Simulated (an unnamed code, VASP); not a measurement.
## Two plane-wave programs on WSe2

```xyz
6
Lattice="3.2790 0.0000 0.0000 -1.6395 2.8397 0.0000 0.0000 0.0000 12.7863" Properties=species:S:1:pos:R:3 pbc="T T T"
W     0.0000    1.8932    3.1966
W     1.6395    0.9466    9.5897
Se    0.0000    1.8932    7.9055
Se    1.6395    0.9466    1.5123
Se    0.0000    1.8932   11.2740
Se    1.6395    0.9466    4.8808
```

Alike in both runs: functional PBE; dispersion D3(BJ); k mesh 12 × 12 × 3; no spin polarisation.

The unnamed code relaxed the structure, and its values are those at the end. VASP's run is a single point on that final structure, the one shown.

|  | VASP | unnamed code |
| --- | --- | --- |
| version | VASP 6.6.1 | unnamed code |
| potentials or method | VASP PAW PBE potentials, release 64 (W_sv, Se) | scalar-relativistic, plane waves, PAW |
| plane-wave cutoff (eV) | 520 | 420 |
| occupations | gaussian, width 0.01 eV | fixed |
| valence electrons in the cell | 52 | 92 |

|  | VASP | unnamed code | unnamed code less VASP |
| --- | --- | --- | --- |
| gap on the k mesh at the Fermi level (eV) | 0.89 | 0.89 | +0.005 |
| least direct gap on the mesh (eV) | 1.56 | 1.57 | +0.003 |
| pressure (GPa) | 0.3 | 0.0 | -0.32 |
| rms of the force components (eV/Å) | 0.023 | 0.000 | -0.0229 |

VASP's potentials hold 52 valence electrons a cell and the unnamed code's 92, so a difference there can come from the potentials and not from the codes.

Spin-orbit coupling is off throughout.

Run times:

- unnamed code: 19 s of wall time on 16 threads of an Arm Neoverse N1, started by `dft run input.yaml --threads 16 --pin off --max-ram 24576MiB --backend cpu --events-out ev --progress --plain --runs-dir out`.

Each run was timed once on a host shared with other jobs, which can slow it. The unnamed code's time covers its whole relaxation, of 7 steps. The unnamed code was a development build.
